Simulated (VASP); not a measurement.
# GaO2 (P4_2/mnm) in VASP: single point with LDA

Aim: the single point of GaO2 with LDA.

Program: VASP 6.6.1. These are calculated values, not measurements. Logs are shortened: lines on timing, memory, paths and dates and some standing lists are left out, and cuts for length are marked.

### 1 The cell of the first run

The structure is tetragonal, space group P4_2/mnm (No. 136). The conventional cell has a = 4.715 Å, b = 4.715 Å, c = 3.306 Å, α = 90.00°, β = 90.00°, γ = 90.00°. Ga (site symmetry mmm) has 6 O at 2.05 to 2.09 Å within 2.7 Å. O (site symmetry m2m) has 3 Ga at 2.05 to 2.09 Å and 1 O at 2.56 Å within 2.7 Å.

### 2 Single point, LDA

POSCAR reads:

```
GaO2
1.0
    4.7153820000      0.0000000000      0.0000000000
    0.0000000000      4.7153820000      0.0000000000
    0.0000000000      0.0000000000      3.3060320000
Ga O
2 4
Direct
    0.0000000000      0.0000000000      0.0000000000
    0.5000000000      0.5000000000      0.5000000000
    0.3077000000      0.3077000000      0.0000000000
    0.1923000000      0.8077000000      0.5000000000
    0.6923000000      0.6923000000      0.0000000000
    0.8077000000      0.1923000000      0.5000000000
```

INCAR.step1 reads:

```
SYSTEM = GaO2
PREC = Accurate
ENCUT = 520
EDIFF = 1E-6
ISMEAR = -1
SIGMA = 0.1
LREAL = .False.
LASPH = .True.
NELM = 120
ALGO = Normal
ISIF = 2
LWAVE = .False.
LCHARG = .True.
GGA = CA
NBANDS = 34
GGA_COMPAT = .False.
NEDOS = 2001
LORBIT = 11
```

KPOINTS.step1 reads:

```
Automatic mesh
0
Gamma
  7 7 10
  0 0 0
```

INCAR.step2 reads:

```
SYSTEM = GaO2
PREC = Accurate
ENCUT = 520
EDIFF = 1E-6
ISMEAR = -5
SIGMA = 0.1
LREAL = .False.
LASPH = .True.
NELM = 120
ALGO = Normal
ISIF = 2
LWAVE = .False.
LCHARG = .False.
GGA = CA
LORBIT = 10
NEDOS = 1001
ICHARG = 11
GGA_COMPAT = .False.
```

KPOINTS.step2 reads:

```
Automatic mesh
0
Gamma
  11 11 15
  0 0 0
```

Potentials or basis: VASP PAW LDA potentials, release 64 (Ga_d, O).

The run is started by

```
> cat potpaw_LDA.64/Ga_d/POTCAR potpaw_LDA.64/O/POTCAR > POTCAR
> cp INCAR.step1 INCAR
> cp KPOINTS.step1 KPOINTS
> mpirun -np 1 vasp_std > vasp.out
> cp INCAR.step2 INCAR
> cp KPOINTS.step2 KPOINTS
> mpirun -np 1 vasp_std > vasp.out
```

OUTCAR:

```text
SYSTEM = GaO2
   PREC = Accurate
   ENCUT = 520
   EDIFF = 1E-6
   ISMEAR = -5
   LREAL = .False.
   LASPH = .True.
   NELM = 120
   ISIF = 2
   GGA = CA
   LORBIT = 10
   ICHARG = 11

 ion  position               nearest neighbor table
   1  0.000  0.000  0.000-   3 2.05   5 2.05   4 2.09   6 2.09   4 2.09   6 2.09
   2  0.500  0.500  0.500-   4 2.05   6 2.05   5 2.09   3 2.09   3 2.09   5 2.09
   3  0.308  0.308  0.000-   1 2.05   2 2.09   2 2.09
   4  0.192  0.808  0.500-   2 2.05   1 2.09   1 2.09
   5  0.692  0.692  0.000-   1 2.05   2 2.09   2 2.09
   6  0.808  0.192  0.500-   2 2.05   1 2.09   1 2.09

  LATTYP: Found a simple tetragonal cell.
 ALAT       =     4.7153820000
 C/A-ratio  =     0.7011164737

  Lattice vectors:

 A1 = (   4.7153820000,   0.0000000000,   0.0000000000)
 A2 = (   0.0000000000,   4.7153820000,   0.0000000000)
 A3 = (   0.0000000000,   0.0000000000,   3.3060320000)

Analysis of symmetry for initial positions (statically):
=====================================================================
 Subroutine PRICEL returns:
 Original cell was already a primitive cell.

 Routine SETGRP: Setting up the symmetry group for a
 simple tetragonal supercell.

 Subroutine GETGRP returns: Found 16 space group operations
 (whereof  8 operations were pure point group operations)
 out of a pool of 16 trial point group operations.

The static configuration has the point symmetry D_2h.
 The point group associated with its full space group is D_4h.

Analysis of symmetry for dynamics (positions and initial velocities):
=====================================================================
 Subroutine PRICEL returns:
 Original cell was already a primitive cell.

 Routine SETGRP: Setting up the symmetry group for a
 simple tetragonal supercell.

 Subroutine GETGRP returns: Found 16 space group operations
 (whereof  8 operations were pure point group operations)
 out of a pool of 16 trial point group operations.

The dynamic configuration has the point symmetry D_2h.
 The point group associated with its full space group is D_4h.

 Subroutine INISYM returns: Found 16 space group operations
 (whereof  8 operations are pure point group operations),
 and found     1 'primitive' translations

----------------------------------------------------------------------------------------

                                     Primitive cell

  volume of cell :      73.5091

  direct lattice vectors                    reciprocal lattice vectors
     4.715382000  0.000000000  0.000000000     0.212071896  0.000000000  0.000000000
     0.000000000  4.715382000  0.000000000     0.000000000  0.212071896  0.000000000
     0.000000000  0.000000000  3.306032000     0.000000000  0.000000000  0.302477411

  length of vectors
     4.715382000  4.715382000  3.306032000     0.212071896  0.212071896  0.302477411

  position of ions in fractional coordinates (direct lattice)
     0.000000000  0.000000000  0.000000000
     0.500000000  0.500000000  0.500000000
     0.307700000  0.307700000  0.000000000
     0.192300000  0.807700000  0.500000000
     0.692300000  0.692300000  0.000000000
     0.807700000  0.192300000  0.500000000

  ion indices of the primitive-cell ions
   primitive index   ion index
                 1           1
                 2           2
                 3           3
                 4           4
                 5           5
                 6           6

----------------------------------------------------------------------------------------

 KPOINTS: Automatic mesh

Automatic generation of k-mesh.
 Grid dimensions read from file:
 generate k-points for:   11   11   15

 Generating k-lattice:

  Cartesian coordinates                     Fractional coordinates (reciprocal lattice)
     0.019279263  0.000000000  0.000000000     0.090909091  0.000000000  0.000000000
     0.000000000  0.019279263  0.000000000     0.000000000  0.090909091  0.000000000
     0.000000000  0.000000000  0.020165161     0.000000000  0.000000000  0.066666667

  Length of vectors
     0.019279263  0.019279263  0.020165161

  Shift w.r.t. Gamma in fractional coordinates (k-lattice)
     0.000000000  0.000000000  0.000000000

 TETIRR: Found   2696 inequivalent tetrahedra from    10890

 Subroutine IBZKPT returns following result:
 ===========================================

 Found    168 irreducible k-points:

 Following reciprocal coordinates:
            Coordinates               Weight
  0.000000  0.000000  0.000000      1.000000
  0.090909  0.000000  0.000000      4.000000
  0.181818  0.000000  0.000000      4.000000
  0.272727  0.000000  0.000000      4.000000
  0.363636  0.000000  0.000000      4.000000
  0.454545  0.000000  0.000000      4.000000
[... 16 lines left out ...]
  0.090909  0.000000  0.066667      8.000000
  0.181818  0.000000  0.066667      8.000000
 [... further k-points ...]
   k-points           NKPTS =    168   k-points in BZ     NKDIM =    168   number of bands    NBANDS=     30
   number of dos      NEDOS =   1001   number of ions     NIONS =      6
   total plane-waves  NPLWV =  36288
   dimension x,y,z NGX =    36 NGY =   36 NGZ =   28
   dimension x,y,z NGXF=    72 NGYF=   72 NGZF=   56
   ions per type =               2   4
   NGX,Y,Z   is equivalent  to a cutoff of  12.69, 12.69, 14.08 a.u.
   NGXF,Y,Z  is equivalent  to a cutoff of  25.38, 25.38, 28.16 a.u.
 SYSTEM =  GaO2
   PREC   = accura    normal or accurate (medium, high low for compatibility)
   ISTART =      0    job   : 0-new  1-cont  2-samecut
   ICHARG =     11    charge: 1-file 2-atom 10-const
   ISPIN  =      1    spin polarized calculation?
   LNONCOLLINEAR =      F non collinear calculations
   LSORBIT =      F    spin-orbit coupling
   LASPH  =      T    aspherical Exc in radial PAW
   ENCUT  =  520.0 eV  38.22 Ry    6.18 a.u.   8.77  8.77  6.15*2*pi/ulx,y,z
   NELM   =    120;   NELMIN=  2; NELMDL=  0     # of ELM steps
   EDIFF  = 0.1E-05   stopping-criterion for ELM
   LREAL  =      F    real-space projection
   EDIFFG = 0.1E-04   stopping-criterion for IOM
   NSW    =      0    number of steps for IOM
   IBRION =     -1    ionic relax: 0-MD 1-quasi-New 2-CG
   NFREE  =      0    steps in history (QN), initial steepest desc. (CG)
   ISIF   =      2    stress and relaxation
   ISYM   =      2    0-nonsym 1-usesym 2-fastsym
   POTIM  = 0.5000    time-step for ionic-motion
   TEBEG  =    0.0;   TEEND  =   0.0 temperature during run
   PSTRESS=    0.0 pullay stress
   NELECT =      50.0000    total number of electrons
   NUPDOWN=      -1.0000    fix difference up-down
   EMIN   =  10.00;   EMAX   =-10.00  energy-range for DOS
   EFERMI =   0.00;   METHOD = LEGACY
   ISMEAR =    -5;   SIGMA  =   0.10  broadening in eV -4-tet -1-fermi 0-gaus
   EFERMI_NEDOS =   21; number of points for ismear=-14 and -15
   IALGO  =     38    algorithm
   IMIX   =      4    mixing-type and parameters
     AMIX     =   0.40;   BMIX     =  1.00
     AMIX_MAG =   1.60;   BMIX_MAG =  1.00
  volume/ion in A,a.u.               =      12.25        82.68
  Fermi-wavevector in a.u.,A,eV,Ry     =   1.439742  2.720717 28.202917  2.072856
  Thomas-Fermi vector in A             =   2.558563
   LORBIT       =     10    0 simple, 1 ext, 2 COOP (PROOUT), +10 PAW based schemes
   GGA     = CA    functional components
   LHFCALC =     F    Hartree Fock is set to
   AEXX    =    0.0000 exact exchange contribution
   IVDW    =     0    specifies the selected vdW correction
   LEPSILON=     F    determine dielectric tensor
   LRPA    =     F    only Hartree local field effects (RPA)
 non-spin polarized calculation
 Fermi weights with tetrahedron method with Bloechl corrections
  energy-cutoff  :      520.00
  volume of cell :       73.51
 maximum number of plane-waves:      2006
 NGX is ok and might be reduce to    36

 number of electron      49.9999991 magnetization

 Free energy of the ion-electron system (eV)
  ---------------------------------------------------
  ext. energy  EPLUGINS =         0.00000000
  ---------------------------------------------------
  free energy    TOTEN  =       -35.68644895 eV

  energy without entropy =      -35.68644895  energy(sigma->0) =      -35.68644895

 E-fermi :   0.8953     XC(G=0): -11.1784

 val. band max:        0.9123117615   @ k =   0.1818   0.0000   0.2000
 cond. band min:       0.8943439649   @ k =   0.4545   0.3636   0.1333
 fundamental gap:     -0.0179677966
 Fermi energy:         0.8952564210

 k-point     1 :       0.0000    0.0000    0.0000
  band No.  band energies     occupation
      1     -16.3870      2.00000
      2     -15.0984      2.00000
      3     -14.6603      2.00000
      4     -14.6603      2.00000
      5     -11.7942      2.00000
      6     -11.6975      2.00000
[... 22 lines left out ...]
     29       8.5373      0.00000
     30       8.5373      0.00000

 k-point     2 :       0.0909    0.0000    0.0000
  band No.  band energies     occupation
      1     -16.3625      2.00000
      2     -15.1125      2.00000
      3     -14.6825      2.00000
      4     -14.6660      2.00000
      5     -11.7728      2.00000
      6     -11.6970      2.00000
[... 22 lines left out ...]
     29       8.5603      0.00000
     30       8.5715      0.00000

 k-point     3 :       0.1818    0.0000    0.0000
  band No.  band energies     occupation
      1     -16.2903      2.00000
      2     -15.1649      2.00000
      3     -14.7330      2.00000
      4     -14.6825      2.00000
      5     -11.7129      2.00000
      6     -11.6958      2.00000
[... 682 lines left out ...]
     29       8.7141      0.00000
     30       8.7248      0.00000

 k-point    24 :       0.1818    0.0000    0.0667
  band No.  band energies     occupation
      1     -16.2640      2.00000
      2     -15.1564      2.00000
      3     -14.7423      2.00000
      4     -14.6915      2.00000
      5     -11.7332      2.00000
      6     -11.6842      2.00000
[... 22 lines left out ...]
     29       8.7836      0.00000
     30       8.8178      0.00000

 [... further k-points ...]
[... 5 lines left out ...]
  --------------------------------------------------------------------------------------
  -------------------------------------------------------------------------------------
  Total       -9.3399540     -9.3399540    -16.0086662     -0.0000000      0.0000000      0.0000000
  in kB     -203.5703418   -203.5703418   -348.9192383     -0.0000000      0.0000000      0.0000000
  external PRESSURE =    -252.0199740 kB  Pullay stress =       0.0000000 kB

 VOLUME and BASIS-vectors are now :
 -----------------------------------------------------------------------------
  energy-cutoff  :      520.00
  volume of cell :       73.51
      direct lattice vectors                 reciprocal lattice vectors
     4.715382000  0.000000000  0.000000000     0.212071896  0.000000000  0.000000000
     0.000000000  4.715382000  0.000000000     0.000000000  0.212071896  0.000000000
     0.000000000  0.000000000  3.306032000     0.000000000  0.000000000  0.302477411

 POSITION                                       TOTAL-FORCE (eV/Angst)
 -----------------------------------------------------------------------------------
      0.00000      0.00000      0.00000        -0.000000     -0.000000     -0.000000
      2.35769      2.35769      1.65302        -0.000000     -0.000000     -0.000000
      1.45092      1.45092      0.00000        -0.048772     -0.048772      0.000000
      0.90677      3.80861      1.65302         0.048772     -0.048772      0.000000
      3.26446      3.26446      0.00000         0.048772      0.048772     -0.000000
      3.80861      0.90677      1.65302        -0.048772      0.048772     -0.000000
 -----------------------------------------------------------------------------------
    total drift:                                0.000000      0.000000      0.000000

  FREE ENERGIE OF THE ION-ELECTRON SYSTEM (eV)
  ---------------------------------------------------
  free  energy   TOTEN  =       -35.6864489456 eV

  energy  without entropy=      -35.6864489456  energy(sigma->0) =      -35.68644895

 total charge

# of ion       s       p       d       tot
------------------------------------------
    1        0.658   0.607  10.147  11.411
    2        0.658   0.607  10.147  11.411
    3        1.566   3.274   0.000   4.840
    4        1.566   3.274   0.000   4.840
    5        1.566   3.274   0.000   4.840
    6        1.566   3.274   0.000   4.840
--------------------------------------------------
tot          7.579  14.308  20.293  42.181
```

Run time: 5 min. Hardware: 1 thread of Oxide Virtual Turin-like, shared host; peak memory 0.34 GiB.

What came out:

* Valence electrons inside the program's atomic spheres: Ga 11.41; O 4.84

Levels at points of the mesh, in eV from the Fermi level:
```tsv
k point	band 21	band 22	band 23	band 24	band 25	band 26	band 27	band 28	band 29	band 30
(0.00, 0.00, 0.00)	-0.76	-0.46	-0.46	0.16	0.16	0.52	2.23	6.39	7.64	7.64
```
